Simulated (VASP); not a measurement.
# Ba2ZrS4 (I4/mmm) in VASP: single point with LDA

Aim: the single point of Ba2ZrS4 with LDA.

Program: VASP 6.6.1. These are calculated values, not measurements. Logs are shortened: lines on timing, memory, paths and dates and some standing lists are left out, and cuts for length are marked.

**1. The cell of the first run**

It takes space group I4/mmm (No. 139, tetragonal). The conventional cell has a = 4.483 Å, b = 4.483 Å, c = 14.102 Å, α = 90.00°, β = 90.00°, γ = 90.00°. Ba (site symmetry 4mm) has 9 S at 2.68 to 3.20 Å within 3.5 Å. Within 3.0 Å of Zr (site symmetry 4/mmm) lie 6 S at 2.24 to 2.42 Å. Within 3.0 Å of S (site symmetry mmm) lie 2 Zr at 2.24 Å and 4 Ba at 2.97 Å. S (site symmetry 4mm) has 1 Zr at 2.42 Å and 5 Ba at 2.68 to 3.20 Å and 4 S at 3.30 Å within 3.3 Å.

**2. Single point, LDA**

INCAR reads:

```
SYSTEM = Ba2ZrS4
ALGO     = Normal         ! electronic algorithm
EDIFF    = 1E-6           ! SCF threshold, eV
ENCUT    = 500            ! plane-wave cutoff, eV
GGA      = CA             ! functional
GGA_COMPAT= .False.      
ISIF     = 2              ! what is computed and relaxed
ISMEAR   = -1             ! smearing method
LASPH    = .True.         ! aspherical terms in the spheres
LCHARG   = .False.        ! write CHGCAR
LREAL    = .False.        ! projectors in reciprocal space
LWAVE    = .False.        ! write WAVECAR
NBANDS   = 37             ! bands
NELM     = 120            ! most SCF steps
PREC     = Accurate       ! precision mode
SIGMA    = 0.05           ! smearing width, eV
```

KPOINTS reads:

```
k-points
0
Gamma
  6 6 6
  0 0 0
```

POSCAR reads:

```
Ba2ZrS4
1.0
   -2.2413181459      2.2413181459      7.0511530751
    2.2413181459     -2.2413181459      7.0511530751
    2.2413181459      2.2413181459     -7.0511530751
Ba Zr S
2 1 4
Direct
    0.6383270646      0.6383270646      0.0000000000
    0.3616729354      0.3616729354      0.0000000000
    0.0000000000      0.0000000000      0.0000000000
    0.5000000000      0.0000000000      0.5000000000
    0.0000000000      0.5000000000      0.5000000000
    0.8287107040      0.8287107040      0.0000000000
    0.1712892960      0.1712892960      0.0000000000
```

Potentials or basis: VASP PAW LDA potentials, release 64 (Ba_sv, Zr_sv, S).

Command:

```bash
> cat potpaw_LDA.64/Ba_sv/POTCAR potpaw_LDA.64/Zr_sv/POTCAR potpaw_LDA.64/S/POTCAR > POTCAR
> mpirun -np 1 vasp_std > vasp.out
```

OUTCAR:

```text
SYSTEM = Ba2ZrS4
   EDIFF = 1E-6
   ENCUT = 500
   GGA = CA
   ISIF = 2
   ISMEAR = -1
   LASPH = .True.
   LREAL = .False.
   NELM = 120
   PREC = Accurate

 ion  position               nearest neighbor table
   1  0.638  0.638  0.000-   6 2.68   4 2.97   5 2.97   5 2.97   4 2.97   7 3.20   7 3.20   7 3.20
                             7 3.20   3 3.72   3 3.72   3 3.72   3 3.72   2 3.90   2 4.47   2 4.47
   2  0.362  0.362  0.000-   7 2.68   4 2.97   5 2.97   4 2.97   5 2.97   6 3.20   6 3.20   6 3.20
                             6 3.20   3 3.72   3 3.72   3 3.72   3 3.72   1 3.90   1 4.47   1 4.47
   3  0.000  0.000  0.000-   4 2.24   5 2.24   5 2.24   4 2.24   6 2.42   7 2.42   1 3.72   2 3.72
                             1 3.72   2 3.72   1 3.72   2 3.72   2 3.72   1 3.72
   4  0.500  0.000  0.500-   3 2.24   3 2.24   2 2.97   1 2.97   2 2.97   1 2.97
   5  0.000  0.500  0.500-   3 2.24   3 2.24   1 2.97   2 2.97   2 2.97   1 2.97
   6  0.829  0.829  0.000-   3 2.42   1 2.68   2 3.20   2 3.20   2 3.20   2 3.20
   7  0.171  0.171  0.000-   3 2.42   2 2.68   1 3.20   1 3.20   1 3.20   1 3.20

  LATTYP: Found a body centered tetragonal cell.
 ALAT       =     4.4826362918
 C/A-ratio  =     3.1459849143

  Lattice vectors:

 A1 = (  -2.2413181459,   2.2413181459,   7.0511530751)
 A2 = (   2.2413181459,  -2.2413181459,   7.0511530751)
 A3 = (   2.2413181459,   2.2413181459,  -7.0511530751)

Analysis of symmetry for initial positions (statically):
=====================================================================
 Subroutine PRICEL returns:
 Original cell was already a primitive cell.

 Routine SETGRP: Setting up the symmetry group for a
 body centered tetragonal supercell.

 Subroutine GETGRP returns: Found 16 space group operations
 (whereof 16 operations were pure point group operations)
 out of a pool of 16 trial point group operations.

The static configuration has the point symmetry D_4h.

Analysis of symmetry for dynamics (positions and initial velocities):
=====================================================================
 Subroutine PRICEL returns:
 Original cell was already a primitive cell.

 Routine SETGRP: Setting up the symmetry group for a
 body centered tetragonal supercell.

 Subroutine GETGRP returns: Found 16 space group operations
 (whereof 16 operations were pure point group operations)
 out of a pool of 16 trial point group operations.

The dynamic configuration has the point symmetry D_4h.

 Subroutine INISYM returns: Found 16 space group operations
 (whereof 16 operations are pure point group operations),
 and found     1 'primitive' translations

----------------------------------------------------------------------------------------

                                     Primitive cell

  volume of cell :     141.6861

  direct lattice vectors                    reciprocal lattice vectors
    -2.241318146  2.241318146  7.051153075     0.000000000  0.223083011  0.070910388
     2.241318146 -2.241318146  7.051153075     0.223083011  0.000000000  0.070910388
     2.241318146  2.241318146 -7.051153075     0.223083011  0.223083011  0.000000000

  length of vectors
     7.730832669  7.730832669  7.730832669     0.234081851  0.234081851  0.315487019

  position of ions in fractional coordinates (direct lattice)
     0.638327065  0.638327065  0.000000000
     0.361672935  0.361672935  0.000000000
     0.000000000  0.000000000  0.000000000
     0.500000000  0.000000000  0.500000000
     0.000000000  0.500000000  0.500000000
     0.828710704  0.828710704  0.000000000
     0.171289296  0.171289296  0.000000000

  ion indices of the primitive-cell ions
   primitive index   ion index
                 1           1
                 2           2
                 3           3
                 4           4
                 5           5
                 6           6
                 7           7

----------------------------------------------------------------------------------------

 KPOINTS: k-points

Automatic generation of k-mesh.
 Grid dimensions read from file:
 generate k-points for:    6    6    6

 Generating k-lattice:

  Cartesian coordinates                     Fractional coordinates (reciprocal lattice)
     0.000000000  0.037180502  0.011818398     0.166666667  0.000000000  0.000000000
     0.037180502  0.000000000  0.011818398     0.000000000  0.166666667  0.000000000
     0.037180502  0.037180502  0.000000000     0.000000000  0.000000000  0.166666667

  Length of vectors
     0.039013642  0.039013642  0.052581170

  Shift w.r.t. Gamma in fractional coordinates (k-lattice)
     0.000000000  0.000000000  0.000000000

 Subroutine IBZKPT returns following result:
 ===========================================

 Found     30 irreducible k-points:

 Following reciprocal coordinates:
            Coordinates               Weight
  0.000000  0.000000  0.000000      1.000000
  0.166667  0.000000 -0.000000      8.000000
  0.333333  0.000000 -0.000000      8.000000
  0.500000  0.000000 -0.000000      4.000000
  0.166667  0.166667  0.000000      8.000000
  0.333333  0.166667 -0.000000     16.000000
[... 16 lines left out ...]
 -0.333333 -0.333333  0.166667      8.000000
 -0.166667 -0.333333  0.166667      8.000000
 [... further k-points ...]
   k-points           NKPTS =     30   k-points in BZ     NKDIM =     30   number of bands    NBANDS=     37
   number of dos      NEDOS =    301   number of ions     NIONS =      7
   total plane-waves  NPLWV = 175616
   dimension x,y,z NGX =    56 NGY =   56 NGZ =   56
   dimension x,y,z NGXF=   112 NGYF=  112 NGZF=  112
   ions per type =               2   1   4
   NGX,Y,Z   is equivalent  to a cutoff of  12.04, 12.04, 12.04 a.u.
   NGXF,Y,Z  is equivalent  to a cutoff of  24.08, 24.08, 24.08 a.u.
 SYSTEM =  Ba2ZrS4
   PREC   = accura    normal or accurate (medium, high low for compatibility)
   ISTART =      0    job   : 0-new  1-cont  2-samecut
   ICHARG =      2    charge: 1-file 2-atom 10-const
   ISPIN  =      1    spin polarized calculation?
   LNONCOLLINEAR =      F non collinear calculations
   LSORBIT =      F    spin-orbit coupling
   LASPH  =      T    aspherical Exc in radial PAW
   ENCUT  =  500.0 eV  36.75 Ry    6.06 a.u.  14.10 14.10 14.10*2*pi/ulx,y,z
   NELM   =    120;   NELMIN=  2; NELMDL= -5     # of ELM steps
   EDIFF  = 0.1E-05   stopping-criterion for ELM
   LREAL  =      F    real-space projection
   EDIFFG = 0.1E-04   stopping-criterion for IOM
   NSW    =      0    number of steps for IOM
   IBRION =     -1    ionic relax: 0-MD 1-quasi-New 2-CG
   NFREE  =      0    steps in history (QN), initial steepest desc. (CG)
   ISIF   =      2    stress and relaxation
   ISYM   =      2    0-nonsym 1-usesym 2-fastsym
   POTIM  = 0.5000    time-step for ionic-motion
   TEBEG  =    0.0;   TEEND  =   0.0 temperature during run
   PSTRESS=    0.0 pullay stress
   NELECT =      56.0000    total number of electrons
   NUPDOWN=      -1.0000    fix difference up-down
   EMIN   =  10.00;   EMAX   =-10.00  energy-range for DOS
   EFERMI =   0.00;   METHOD = LEGACY
   ISMEAR =    -1;   SIGMA  =   0.05  broadening in eV -4-tet -1-fermi 0-gaus
   EFERMI_NEDOS =   21; number of points for ismear=-14 and -15
   IALGO  =     38    algorithm
   IMIX   =      4    mixing-type and parameters
     AMIX     =   0.40;   BMIX     =  1.00
     AMIX_MAG =   1.60;   BMIX_MAG =  1.00
  volume/ion in A,a.u.               =      20.24       136.59
  Fermi-wavevector in a.u.,A,eV,Ry     =   1.201421  2.270356 19.638810  1.443412
  Thomas-Fermi vector in A             =   2.337230
   LORBIT       =      0    0 simple, 1 ext, 2 COOP (PROOUT), +10 PAW based schemes
   GGA     = CA    functional components
   LHFCALC =     F    Hartree Fock is set to
   AEXX    =    0.0000 exact exchange contribution
   IVDW    =     0    specifies the selected vdW correction
   LEPSILON=     F    determine dielectric tensor
   LRPA    =     F    only Hartree local field effects (RPA)
 non-spin polarized calculation
  energy-cutoff  :      500.00
  volume of cell :      141.69
 maximum number of plane-waves:      3629
   NGX = 29   NGY = 29   NGZ = 29

 number of electron      55.9999998 magnetization

 Free energy of the ion-electron system (eV)
  ---------------------------------------------------
  ext. energy  EPLUGINS =         0.00000000
  ---------------------------------------------------
  free energy    TOTEN  =       -42.81277312 eV

  energy without entropy =      -42.80703009  energy(sigma->0) =      -42.80990160

 E-fermi :   5.5874     XC(G=0): -10.8071

 val. band max:        5.5403658676   @ k =   0.5000   0.5000   0.5000
 cond. band min:       5.5981104105   @ k =   0.0000   0.0000   0.0000
 fundamental gap:      0.0577445429
 Fermi energy:         5.5874212409

 k-point     1 :       0.0000    0.0000    0.0000
  band No.  band energies     occupation
      1     -41.9282      2.00000
      2     -20.6611      2.00000
      3     -20.6611      2.00000
      4     -20.4630      2.00000
      5     -20.4506      2.00000
      6     -20.2014      2.00000
[... 29 lines left out ...]
     36      10.5084      0.00000
     37      10.5830      0.00000

 k-point     2 :       0.1667    0.0000   -0.0000
  band No.  band energies     occupation
      1     -41.9276      2.00000
      2     -20.7194      2.00000
      3     -20.6600      2.00000
      4     -20.4402      2.00000
      5     -20.4157      2.00000
      6     -20.2175      2.00000
[... 29 lines left out ...]
     36      10.9833      0.00000
     37      11.0802      0.00000
[... 838 lines left out ...]
     36      11.2509      0.00000
     37      11.6397      0.00000

 k-point    24 :      -0.1667   -0.3333    0.1667
  band No.  band energies     occupation
      1     -41.9276      2.00000
      2     -20.7180      2.00000
      3     -20.6600      2.00000
      4     -20.4600      2.00000
      5     -20.3966      2.00000
      6     -20.2182      2.00000
[... 29 lines left out ...]
     36      10.6712      0.00000
     37      11.2333      0.00000

 [... further k-points ...]

------------------------ aborting loop because EDIFF is reached ----------------------------------------

  FORCE on cell =-STRESS in cart. coord.  units (eV):
  Direction    XX          YY          ZZ          XY          YZ          ZX
  --------------------------------------------------------------------------------------
  -------------------------------------------------------------------------------------
  Total       27.6550482     27.6550482     28.6282636      0.0000000     -0.0000000     -0.0000000
  in kB      312.7215816    312.7215816    323.7266413      0.0000000     -0.0000000     -0.0000000
  external PRESSURE =     316.3899349 kB  Pullay stress =       0.0000000 kB

 VOLUME and BASIS-vectors are now :
 -----------------------------------------------------------------------------
  energy-cutoff  :      500.00
  volume of cell :      141.69
      direct lattice vectors                 reciprocal lattice vectors
    -2.241318146  2.241318146  7.051153075     0.000000000  0.223083011  0.070910388
     2.241318146 -2.241318146  7.051153075     0.223083011  0.000000000  0.070910388
     2.241318146  2.241318146 -7.051153075     0.223083011  0.223083011  0.000000000

 POSITION                                       TOTAL-FORCE (eV/Angst)
 -----------------------------------------------------------------------------------
      0.00000      0.00000      9.00188         0.000000      0.000000      0.001382
      0.00000      0.00000      5.10042         0.000000      0.000000     -0.001382
      0.00000      0.00000      0.00000         0.000000      0.000000     -0.000000
      0.00000      2.24132      0.00000         0.000000      0.000000      0.000000
      2.24132      0.00000      0.00000         0.000000      0.000000     -0.000000
      0.00000      0.00000     11.68673        -0.000000     -0.000000      0.167313
      0.00000      0.00000      2.41557        -0.000000     -0.000000     -0.167313
 -----------------------------------------------------------------------------------
    total drift:                               -0.000000     -0.000000     -0.000000

  FREE ENERGIE OF THE ION-ELECTRON SYSTEM (eV)
  ---------------------------------------------------
  free  energy   TOTEN  =       -42.8127731179 eV

  energy  without entropy=      -42.8070300869  energy(sigma->0) =      -42.80990160
```

It took 4.8 min on 1 thread of Intel Xeon (Emerald Rapids), shared host; peak memory 0.41 GiB.

Results:

```yaml
Free_energy: -42.8128 eV
Pressure: 31.6 GPa
Largest_force: 0.167 eV/Å
Band_gap_on_the_k_mesh: zero (bands 28 and 29 overlap by 0.07 eV)
```

Forces in eV/Å, atoms in the order of the input:
```
Ba   0.000  0.000  0.001
Ba   0.000  0.000 -0.001
Zr   0.000  0.000  0.000
S    0.000  0.000  0.000
S    0.000  0.000  0.000
S    0.000  0.000  0.167
S    0.000  0.000 -0.167
```

Caveat: the cell stands under pressure; spin-orbit coupling is left out, which moves the levels of the heavy elements.

The gap in the log of VASP goes by the Fermi energy; the results here count the filled bands.